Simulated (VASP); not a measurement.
# InP (F-43m) in VASP: single point with PBE

Aim: the single point of InP with PBE.

Program: VASP 6.6.1. These are calculated values, not measurements. Logs are shortened: lines on timing, memory, paths and dates and some standing lists are left out, and cuts for length are marked.

## (1) The cell of the first run

It takes space group F-43m (No. 216, cubic). Conventional cell: a = 5.960 Å, b = 5.960 Å, c = 5.960 Å, α = 90.00°, β = 90.00°, γ = 90.00°. In (site symmetry -43m) has 4 P at 2.58 Å within 3.4 Å. Within 3.4 Å of P (site symmetry -43m) lie 4 In at 2.58 Å.

## (2) Single point, PBE

File INCAR:

```
PREC     = Accurate       # precision mode
ENCUT    = 500            # plane-wave cutoff, eV
EDIFF    = 1E-6           # SCF threshold, eV
ISMEAR   = 0              # smearing method
SIGMA    = 0.02           # smearing width, eV
LREAL    = False          # projectors in reciprocal space
LASPH    = True           # aspherical terms in the spheres
NELM     = 120            # most SCF steps
ALGO     = Normal         # electronic algorithm
ISIF     = 2              # what is computed and relaxed
LWAVE    = False          # write WAVECAR
LCHARG   = False          # write CHGCAR
GGA      = PE             # functional
NBANDS   = 16             # bands
GGA_COMPAT= False
```

File KPOINTS:

```
Automatic mesh
0
Gamma
  8 8 8
```

File POSCAR:

```
InP
1.0
    0.0000000000      2.9799784721      2.9799784721
    2.9799784721      0.0000000000      2.9799784721
    2.9799784721      2.9799784721      0.0000000000
In P
1 1
Direct
    0.0000000000      0.0000000000      0.0000000000
    0.2500000000      0.2500000000      0.2500000000
```

Potentials or basis: VASP PAW PBE potentials, release 64 (In_d, P).

Run with:

```console
$ cat potpaw_PBE.64/In_d/POTCAR potpaw_PBE.64/P/POTCAR > POTCAR
$ mpirun -np 1 vasp_std > vasp.out
```

OUTCAR:

```text
PREC = Accurate
   ENCUT = 500
   EDIFF = 1E-6
   ISMEAR = 0
   LREAL = False
   LASPH = True
   NELM = 120
   ISIF = 2
   GGA = PE

 ion  position               nearest neighbor table
   1  0.000  0.000  0.000-   2 2.58   2 2.58   2 2.58   2 2.58
   2  0.250  0.250  0.250-   1 2.58   1 2.58   1 2.58   1 2.58

  LATTYP: Found a face centered cubic cell.
 ALAT       =     5.9599569442

  Lattice vectors:

 A1 = (   0.0000000000,   2.9799784721,   2.9799784721)
 A2 = (   2.9799784721,   0.0000000000,   2.9799784721)
 A3 = (   2.9799784721,   2.9799784721,   0.0000000000)

Analysis of symmetry for initial positions (statically):
=====================================================================
 Subroutine PRICEL returns:
 Original cell was already a primitive cell.

 Routine SETGRP: Setting up the symmetry group for a
 face centered cubic supercell.

 Subroutine GETGRP returns: Found 24 space group operations
 (whereof 24 operations were pure point group operations)
 out of a pool of 48 trial point group operations.

The static configuration has the point symmetry T_d .

Analysis of symmetry for dynamics (positions and initial velocities):
=====================================================================
 Subroutine PRICEL returns:
 Original cell was already a primitive cell.

 Routine SETGRP: Setting up the symmetry group for a
 face centered cubic supercell.

 Subroutine GETGRP returns: Found 24 space group operations
 (whereof 24 operations were pure point group operations)
 out of a pool of 48 trial point group operations.

The dynamic configuration has the point symmetry T_d .

 Subroutine INISYM returns: Found 24 space group operations
 (whereof 24 operations are pure point group operations),
 and found     1 'primitive' translations

----------------------------------------------------------------------------------------

                                     Primitive cell

  volume of cell :      52.9260

  direct lattice vectors                    reciprocal lattice vectors
     0.000000000  2.979978472  2.979978472    -0.167786447  0.167786447  0.167786447
     2.979978472  0.000000000  2.979978472     0.167786447 -0.167786447  0.167786447
     2.979978472  2.979978472  0.000000000     0.167786447  0.167786447 -0.167786447

  length of vectors
     4.214325971  4.214325971  4.214325971     0.290614651  0.290614651  0.290614651

  position of ions in fractional coordinates (direct lattice)
[... 78 lines left out ...]
   NELM   =    120;   NELMIN=  2; NELMDL= -5     # of ELM steps
   EDIFF  = 0.1E-05   stopping-criterion for ELM
   LREAL  =      F    real-space projection
   EDIFFG = 0.1E-04   stopping-criterion for IOM
   NSW    =      0    number of steps for IOM
   IBRION =     -1    ionic relax: 0-MD 1-quasi-New 2-CG
   NFREE  =      0    steps in history (QN), initial steepest desc. (CG)
   ISIF   =      2    stress and relaxation
   ISYM   =      2    0-nonsym 1-usesym 2-fastsym
   POTIM  = 0.5000    time-step for ionic-motion
   TEBEG  =    0.0;   TEEND  =   0.0 temperature during run
   PSTRESS=    0.0 pullay stress
   NELECT =      18.0000    total number of electrons
   NUPDOWN=      -1.0000    fix difference up-down
   EMIN   =  10.00;   EMAX   =-10.00  energy-range for DOS
   EFERMI =   0.00;   METHOD = LEGACY
   ISMEAR =     0;   SIGMA  =   0.02  broadening in eV -4-tet -1-fermi 0-gaus
   EFERMI_NEDOS =   21; number of points for ismear=-14 and -15
   IALGO  =     38    algorithm
   IMIX   =      4    mixing-type and parameters
     AMIX     =   0.40;   BMIX     =  1.00
     AMIX_MAG =   1.60;   BMIX_MAG =  1.00
  volume/ion in A,a.u.               =      26.46       178.58
  Fermi-wavevector in a.u.,A,eV,Ry     =   1.142727  2.159441 17.766832  1.305825
  Thomas-Fermi vector in A             =   2.279424
   LORBIT       =      0    0 simple, 1 ext, 2 COOP (PROOUT), +10 PAW based schemes
   GGA     = PE    functional components
   LHFCALC =     F    Hartree Fock is set to
   AEXX    =    0.0000 exact exchange contribution
   IVDW    =     0    specifies the selected vdW correction
   LEPSILON=     F    determine dielectric tensor
   LRPA    =     F    only Hartree local field effects (RPA)
 non-spin polarized calculation
 Gauss-broadening in eV      SIGMA  =   0.02
  energy-cutoff  :      500.00
  volume of cell :       52.93
 maximum number of plane-waves:      1363
   NGX = 15   NGY = 15   NGZ = 15

 number of electron      18.0000005 magnetization

 Free energy of the ion-electron system (eV)
  ---------------------------------------------------
  ext. energy  EPLUGINS =         0.00000000
  ---------------------------------------------------
  free energy    TOTEN  =        -8.40624877 eV

  energy without entropy =       -8.40624877  energy(sigma->0) =       -8.40624877

 E-fermi :   4.7563     XC(G=0):  -9.0621

 val. band max:        4.6548729146   @ k =   0.0000   0.0000   0.0000
 cond. band min:       5.0923993095   @ k =   0.0000   0.0000   0.0000
 fundamental gap:      0.4375263950
 Fermi energy:         4.7562705866

 k-point     1 :       0.0000    0.0000    0.0000
  band No.  band energies     occupation
      1      -9.4409      2.00000
      2      -9.4409      2.00000
      3      -9.4409      2.00000
      4      -9.3125      2.00000
      5      -9.3125      2.00000
      6      -6.5304      2.00000
[... 433 lines left out ...]
      3      -9.3832      2.00000
      4      -9.3165      2.00000
      5      -9.3014      2.00000
      6      -4.6768      2.00000
[... 8 lines left out ...]
     15      15.2229      0.00000
     16      15.7942      0.00000

 [... further k-points ...]

------------------------ aborting loop because EDIFF is reached ----------------------------------------

  FORCE on cell =-STRESS in cart. coord.  units (eV):
  Direction    XX          YY          ZZ          XY          YZ          ZX
  --------------------------------------------------------------------------------------
  -------------------------------------------------------------------------------------
  Total       -0.0235252     -0.0235252     -0.0235252      0.0000000      0.0000000      0.0000000
  in kB       -0.7121564     -0.7121564     -0.7121564      0.0000000      0.0000000      0.0000000
  external PRESSURE =      -0.7121564 kB  Pullay stress =       0.0000000 kB

 VOLUME and BASIS-vectors are now :
 -----------------------------------------------------------------------------
  energy-cutoff  :      500.00
  volume of cell :       52.93
      direct lattice vectors                 reciprocal lattice vectors
     0.000000000  2.979978472  2.979978472    -0.167786447  0.167786447  0.167786447
     2.979978472  0.000000000  2.979978472     0.167786447 -0.167786447  0.167786447
     2.979978472  2.979978472  0.000000000     0.167786447  0.167786447 -0.167786447

 POSITION                                       TOTAL-FORCE (eV/Angst)
 -----------------------------------------------------------------------------------
      0.00000      0.00000      0.00000         0.000000      0.000000      0.000000
      1.48999      1.48999      1.48999        -0.000000     -0.000000     -0.000000
 -----------------------------------------------------------------------------------
    total drift:                               -0.000000     -0.000000     -0.000000

  FREE ENERGIE OF THE ION-ELECTRON SYSTEM (eV)
  ---------------------------------------------------
  free  energy   TOTEN  =        -8.4062487707 eV

  energy  without entropy=       -8.4062487707  energy(sigma->0) =       -8.40624877
```

stdout:

```text
POSCAR found type information on POSCAR InP
 POSCAR found :  2 types and       2 ions
 scaLAPACK will be used
 LDA part: xc-table for (Slater+PW92), standard interpolation
 POSCAR, INCAR and KPOINTS ok, starting setup
 FFT: planning ... GRIDC
 FFT: planning ... GRID_SOFT
 FFT: planning ... GRID
 WAVECAR not read
 entering main loop
```

It took 14 s on 1 thread of Intel Xeon 8481C, shared host; peak memory 0.18 GiB.

Results:

| Property | Result |
| --- | --- |
| Free energy | -8.4062 eV |
| Pressure | -0.1 GPa |
| Band gap on the k mesh | 0.44 eV |

Levels at points of the mesh, in eV from the valence-band top:
```csv
k point,band 6,band 7,band 8,band 9,band 10,band 11,band 12,band 13
"(0.00, 0.00, 0.00)",-11.19,0.00,0.00,0.00,0.44,4.09,4.09,4.09
"(0.50, 0.00, 0.00)",-9.62,-5.47,-0.90,-0.90,1.38,4.80,4.80,6.99
"(0.50, 0.50, 0.00)",-9.02,-5.54,-2.16,-2.16,1.85,2.26,8.91,9.26
```

Caveat: semilocal functionals underestimate gaps, and a narrow one can read as zero; spin-orbit coupling is left out, which moves the levels of the heavy elements.
